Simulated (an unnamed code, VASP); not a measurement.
Two plane-wave programs on ZrO2

Contents of POSCAR:

```
ZrO2
1.0
    0.0254471359      2.5447135874      2.5447135874
    2.5447135874      0.0254471359      2.5447135874
    2.5701607232      2.5701607232     -0.0000000001
Zr O
1 2
Direct
    0.0000000000      0.0000000000      0.0000000000
    0.2486515582      0.2486515582      0.2513484418
    0.7513484418      0.7513484418      0.7486515582
```

The input INCAR.step1:

```
SYSTEM = ZrO2
PREC     = Accurate       ! precision mode
ENCUT    = 660            ! plane-wave cutoff, eV
ISMEAR   = 0              ! smearing method
SIGMA    = 0.01           ! smearing width, eV
LREAL    = .False.        ! projectors in reciprocal space
LASPH    = .True.         ! aspherical terms in the spheres
NELM     = 120            ! most SCF steps
NBANDS   = 19             ! bands
GGA      = PE             ! functional
ALGO     = Normal         ! electronic algorithm
EDIFF    = 1E-5           ! SCF threshold, eV
LWAVE    = .True.         ! write WAVECAR
LCHARG   = .False.        ! write CHGCAR
GGA_COMPAT= .False.
```

File INCAR.step2:

```
SYSTEM = ZrO2
PREC     = Accurate       ! precision mode
ENCUT    = 660            ! plane-wave cutoff, eV
EDIFF    = 1E-6           ! SCF threshold, eV
ISMEAR   = 0              ! smearing method
SIGMA    = 0.01           ! smearing width, eV
LREAL    = .False.        ! projectors in reciprocal space
LASPH    = .True.         ! aspherical terms in the spheres
NELM     = 120            ! most SCF steps
ALGO     = Normal         ! electronic algorithm
ISIF     = 2              ! what is computed and relaxed
LWAVE    = .False.        ! write WAVECAR
LCHARG   = .False.        ! write CHGCAR
METAGGA  = R2SCAN         ! meta-GGA
LMIXTAU  = .True.       
NBANDS   = 19             ! bands
ISTART   = 1            
GGA_COMPAT= .False.
```

The input KPOINTS:

```
regular mesh
0
Gamma
  8 8 8
  0 0 0
```

Input for the unnamed code:

```yaml
crystal:
  lattice:
    - [0.0254471359, 2.5447135874, 2.5447135874]
    - [2.5447135874, 0.0254471359, 2.5447135874]
    - [2.5701607232, 2.5701607232, -1.0e-10]
  atoms:
    - { symbol: Zr, position: [0.0, 0.0, 0.0] }
    - { symbol: O, position: [0.2486515582, 0.2486515582, 0.2513484418] }
    - { symbol: O, position: [0.7513484418, 0.7513484418, 0.7486515582] }
kpoints:
  mp_grid: { grid: [8, 8, 8] }
  band_path:
    path:
      - [0.0, 0.0, 0.0]
      - [0.5, 0.0, 0.5]
      - [0.625, 0.25, 0.625]
      - [0.375, 0.375, 0.75]
      - [0.5, 0.5, 0.5]
      - [0.5, 0.25, 0.75]
    npoints: 1
hamiltonian:
  xc: r2scan
scf:
  occupations: { method: fixed }
  n_extra_bands: 4
output:
  forces: true
  stress: true
  eigenvalues: true
```

Change from the starting cell: shear_xy strain +2.0%.

Alike in both runs: task single point; functional r2SCAN; k mesh 8 × 8 × 8; no spin polarisation.

|  | VASP | unnamed code |
| --- | --- | --- |
| version | VASP 6.6.1 | unnamed code |
| potentials or method | VASP PAW PBE potentials, release 64 (Zr_sv, O) | plane waves, PAW |
| plane-wave cutoff (eV) | 660 | 500 |
| occupations | gaussian, width 0.01 eV | fixed |
| valence electrons in the cell | 24 | 24 |

The unnamed code gave:

* gap on the k mesh at the Fermi level (eV): 3.89
* pressure (GPa): 0.0
* traceless stress, the component that is largest in VASP (GPa): -1.41

Question: What did VASP give for the same quantities?

Answer: gap on the k mesh at the Fermi level (eV): 3.87; pressure (GPa): 0.1; traceless stress, the component that is largest in VASP (GPa): -1.45.

VASP's potentials were made for PBE, not for r2SCAN.

Cost of the runs:

- unnamed code: 10 s of wall time on 2 threads (processor not recorded), started by `dft run input.yaml --threads 2 --pin off --max-ram 2211MiB --backend cpu --events-out ev --progress --plain --runs-dir out`.

Each time is that of a single run on a shared host, so it is rough. A run may also have computed things that aren't shown. The unnamed code was a development build. These times show the scale of the cost.
